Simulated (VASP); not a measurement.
GaSe, 8 atoms in the cell. It takes space group P6_3/mmc (No. 194, hexagonal). The conventional cell has a = 3.773 Å, b = 3.773 Å, c = 16.526 Å, α = 90.00°, β = 90.00°, γ = 120.00°. Ga (site symmetry 3m) has 1 Ga at 2.44 Å and 3 Se at 2.47 Å within 3.2 Å. Within 3.3 Å of Se (site symmetry 3m) lie 3 Ga at 2.47 Å. 

| Quantity | Value |
| --- | --- |
| Program | VASP 6.6.1 |
| Task | single point |
| Functional | r2SCAN |
| Potentials or basis | VASP PAW PBE potentials, release 64 (Ga_d, Se) |
| Cutoff | 550 eV |
| k mesh | 6 × 6 × 1 |
| Occupations | gaussian, width 0.1 eV |
| Spin | no spin polarisation |
| Dipole correction | no |
| Further INCAR settings | ALGO = Normal; EDIFF = 1e-06; NBANDS = 48 |

Potentials or basis: VASP PAW PBE potentials, release 64 (Ga_d, Se).

Command:

```console
$ cat potpaw_PBE.64/Ga_d/POTCAR potpaw_PBE.64/Se/POTCAR > POTCAR
$ cp INCAR.step1 INCAR
$ mpirun -np 1 vasp_std > vasp.out
$ cp INCAR.step2 INCAR
$ mpirun -np 1 vasp_std > vasp.out
```

Hardware: 1 thread of Oxide Virtual Turin-like Processor, with other jobs on the host.

Question: Estimate the wall time of this run.

Answer: Run time: 9.5 min on 1 thread of Oxide Virtual Turin-like Processor (shared host), peak memory 0.36 GiB. Counts: k points 7.
